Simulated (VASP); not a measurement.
Write the native input for VASP 6.6.1 that does the following.

| Quantity | Value |
| --- | --- |
| Task | relaxation of the atoms |
| Functional | PBE |
| Potentials or basis | VASP PAW PBE potentials, release 64 (C, Si) |
| Cutoff | 520 eV |
| k mesh | 2 × 2 × 2, shifted |
| Occupations | gaussian, width 0.02 eV |
| Spin | no spin polarisation |
| Dipole correction | no |
| Further INCAR settings | LREAL = Auto; ALGO = Normal; EDIFF = 1e-06; IBRION = 2; EDIFFG = -0.02; NSW = 80 |

The structure of Si30C (a cell with a defect) lies in POSCAR:

```
Si30C
1.0
   -5.7769209609      3.3353068718      6.3650226989
    5.7769209609     -3.3353068718      6.3650226989
    3.8512806405      6.6706137437     -6.3650226989
C Si
1 30
Direct
    0.2397988032      0.0731321366      0.2500000000
    0.7397988032      0.5731321366      0.2500000000
    0.1147988032      0.4481321366      0.5000000000
    0.6147988032      0.9481321366      0.5000000000
    0.4897988032      0.3231321366      0.7500000000
    0.9897988032      0.8231321366      0.7500000000
    0.8647988032      0.1981321366      0.0000000000
    0.3647988032      0.6981321366      1.0000000000
    0.3231321366      0.4897988032      0.2500000000
    0.8231321366      0.9897988032      0.2500000000
    0.1981321366      0.8647988032      0.5000000000
    0.6981321366      0.3647988032      0.5000000000
    0.5731321366      0.7397988032      0.7500000000
    0.0731321366      0.2397988032      0.7500000000
    0.9481321366      0.6147988032      1.0000000000
    0.4481321366      0.1147988032      0.0000000000
    0.4268678634      0.2602011968      0.2500000000
    0.9268678634      0.7602011968      0.2500000000
    0.3018678634      0.6352011968      0.5000000000
    0.8018678634      0.1352011968      0.5000000000
    0.6768678634      0.5102011968      0.7500000000
    0.1768678634      0.0102011968      0.7500000000
    0.0518678634      0.3852011968      0.0000000000
    0.5518678634      0.8852011968      1.0000000000
    0.5102011968      0.6768678634      0.2500000000
    0.0102011968      0.1768678634      0.2500000000
    0.3852011968      0.0518678634      0.5000000000
    0.8852011968      0.5518678634      0.5000000000
    0.7602011968      0.9268678634      0.7500000000
    0.2602011968      0.4268678634      0.7500000000
    0.6352011968      0.3018678634      0.0000000000
```

This cell differs from its parent crystal: atoms taken out.

The input as run:

INCAR

```
SYSTEM = Si30C
ALGO = Normal
EDIFF = 1E-6
EDIFFG = -0.02
ENCUT = 520
GGA = PE
IBRION = 2
ISIF = 2
ISMEAR = 0
KPAR = 2
LASPH = .True.
LCHARG = .False.
LREAL = Auto
LWAVE = .False.
NELM = 80
NSW = 80
PREC = Accurate
SIGMA = 0.02
```

KPOINTS

```
Automatic mesh
0
Gamma
  2 2 2
  0.5 0.5 0.5
```

Potentials or basis: VASP PAW PBE potentials, release 64 (C, Si).

Launch:

```console
$ cat potpaw_PBE.64/C/POTCAR potpaw_PBE.64/Si/POTCAR > POTCAR
$ mpirun -np 4 vasp_std > vasp.out
```

Results of the run:

| Item | Value |
| --- | --- |
| Energy gained by relaxing | 83.7 meV/atom |
| Ionic steps | 29 |
| Pressure after relaxing | -3.3 GPa |
| Largest force after relaxing | 0.015 eV/Å |
| Band gap on the k mesh | 0.10 eV |

Caveat: the cell differs from its parent crystal (atoms taken out).

Run time: 17 min on 4 MPI ranks on Intel(R) Xeon(R) 6975P-C (Granite Rapids) (shared host), peak memory 0.53 GiB a rank.
